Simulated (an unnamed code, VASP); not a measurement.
# One calculation of Bi, two programs

```
Bi
1.0
     2.22660    1.28553    3.87328
    -2.22660    1.28553    3.87328
     0.00000   -2.57105    3.87328
Bi
2
Cartesian
  0.0000 0.0000 2.7178
  0.0000 0.0000 8.9021
```

Change from the starting cell: volume scaled by 0.94, PAW files.

Alike in both runs: task electric field gradients; functional PBE; k mesh 11 × 11 × 11; occupations fermi-dirac, width 0.03 eV; no spin polarisation.

```csv
,VASP,unnamed code
version,VASP 6.6.1,unnamed code
potentials or method,"VASP PAW PBE potentials, release 64 (Bi_d)","PAW with the unnamed code's default frozen-core files, scalar-relativistic"
plane-wave cutoff (eV),520,420
valence electrons in the cell,30,30
```

|  | VASP | unnamed code | unnamed code less VASP |
| --- | --- | --- | --- |
| pressure (GPa) | 5.3 | 5.4 | +0.06 |
| traceless stress, the component that is largest in VASP (GPa) | -0.30 | -0.30 | +0.003 |
| rms of the force components (eV/Å) | 0.295 | 0.290 | -0.0055 |
| size of Vzz on the site where it differs most (V/Å²) | 34.1 | 37.1 | +2.93 |

Atom by atom the forces differ by 0.006 eV/Å (rms over components).

Neither program's run includes spin-orbit coupling.

How long it took:

|  | VASP | unnamed code |
| --- | --- | --- |
| wall time | not given | 7.9 s |
| run on | 1 core | 1 thread |
| processor | Intel Xeon Platinum 8488C (Sapphire Rapids) | Intel Xeon Platinum 8375C (Ice Lake) |
| launch command | `mpirun -np 1 vasp_std > vasp.out` | `dft run input.yaml --threads 1 --pin off --max-ram 3072MiB --backend cpu --events-out ev --progress --plain --runs-dir out` |

Each time is that of a single run on a shared host, so it is rough. A time includes anything else that the run computed. The unnamed code was a development build.
